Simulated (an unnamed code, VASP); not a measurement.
# Two plane-wave programs on ZnSnP2

```xyz
4
Lattice="4.0052 0.0000 0.0000 0.0000 4.0052 0.0000 0.0000 0.0000 5.6300" Properties=species:S:1:pos:R:3 pbc="T T T"
Zn    0.0000    0.0000    0.0000
Sn    2.0026    2.0026    2.8150
P     0.0000    2.0026    1.2776
P     2.0026    0.0000    4.3524
```

Alike in both runs: task single point; functional PBE-based screened hybrid; k mesh 4 × 4 × 2; no spin polarisation.

|  | VASP | unnamed code |
| --- | --- | --- |
| version | VASP 6.6.1 | unnamed code |
| potentials or method | VASP PAW PBE potentials, release 64 (Zn, Sn_d, P) | plane waves |
| plane-wave cutoff (eV) | 400 | 420 |
| occupations | gaussian, width 0.01 eV | fixed |
| valence electrons in the cell | 36 | 36 |

The unnamed code gave:

- gap on the k mesh at the Fermi level (eV): 0.70
- pressure (GPa): 1.8
- traceless stress, the component that is largest in VASP (GPa): -0.56
- rms of the force components (eV/Å): 0.010

Question: Which values does VASP return?

Answer: gap on the k mesh at the Fermi level (eV): 0.71; pressure (GPa): 1.6; traceless stress, the component that is largest in VASP (GPa): -0.58; rms of the force components (eV/Å): 0.000.

VASP's potentials were made for PBE, not for PBE-based screened hybrid. Atom by atom the forces differ by 0.010 eV/Å (rms over components). The unnamed code's warnings: stress exchange threshold loose, stress scf threshold loose.

The k mesh is coarse, so the values compare programs but aren't converged.

Cost of the runs:

|  | VASP | unnamed code |
| --- | --- | --- |
| wall time | not given | 9.9 s |
| run on | 1 core | 4 threads |
| processor | AMD EPYC 7R43 (Zen 3) | Arm Neoverse V2 |
| launch command | `mpirun -np 1 vasp_std > vasp.out` | `dft run input.yaml --threads 4 --pin off --max-ram 5529MiB --backend cpu --events-out ev --progress --plain --runs-dir out` |

Each time is that of a single run on a shared host, so it is rough. A run may also have computed things that aren't shown. The unnamed code was a development build.
